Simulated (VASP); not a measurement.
Wanted: the native input for a VASP 6.6.1 run.

```yaml
Task: relaxation of volume and atoms at fixed shape
Functional: PBEsol
Potentials_or_basis: VASP PAW PBE potentials, release 64 (Sn_d)
Cutoff: 500 eV
k_mesh: 6 × 6 × 6
Occupations: fermi-dirac, width 0.05 eV
Spin: no spin polarisation
Dipole_correction: no
Further_INCAR_settings: ALGO = Normal; EDIFF = 1e-07; IBRION = 2; EDIFFG = -0.03; NSW = 80; ISIF = 8
```

The structure of Sn lies in POSCAR:

```
Sn
1.0
    0.0000000000      3.2333428000      3.2333428000
    3.2333428000      0.0000000000      3.2333428000
    3.2333428000      3.2333428000      0.0000000000
Sn
2
Direct
    0.0000000000      0.0000000000      0.0000000000
    0.2500000000      0.2500000000      0.2500000000
```

This isn't the form of Sn at room conditions, which is tetragonal (white tin).

The input as run:

INCAR

```
ALGO = Normal ; EDIFF = 1E-7
EDIFFG = -0.03 ; ENCUT = 500
GGA = PS ; GGA_COMPAT = False
IBRION = 2 ; ISIF = 8
ISMEAR = -1 ; LASPH = True
LCHARG = False ; LREAL = False
LWAVE = False ; NELM = 120
NELMIN = 4 ; NSW = 80
PREC = Accurate ; SIGMA = 0.05
```

KPOINTS

```
k-points
0
Gamma
  6 6 6
```

Potentials or basis: VASP PAW PBE potentials, release 64 (Sn_d).

The run is started by

```bash
$ cat potpaw_PBE.64/Sn_d/POTCAR > POTCAR
$ mpirun -np 1 vasp_std > vasp.out
```

Results of the run:

| Item | Value |
| --- | --- |
| Relaxed volume | 34.97 Å³/atom |
| Relaxed cell | a = 4.625 Å, b = 4.625 Å, c = 4.625 Å, α = 60.00°, β = 60.00°, γ = 60.00° |
| Space group after relaxing (to 0.1 Å) | Fd-3m (No. 227) |
| Energy gained by relaxing | 5.4 meV/atom |
| Ionic steps | 3 |
| Pressure after relaxing | 0.0 GPa |
| Band gap on the k mesh | zero (bands 14 and 15 overlap by 0.19 eV) |

Caveat: the PAW data sets were made with another functional, which shifts forces and pressure a little; spin-orbit coupling is left out, which moves the levels of the heavy elements.

Run time: 51 s on 1 thread of Intel Xeon 8481C, with other jobs on the host, peak memory 0.21 GiB.
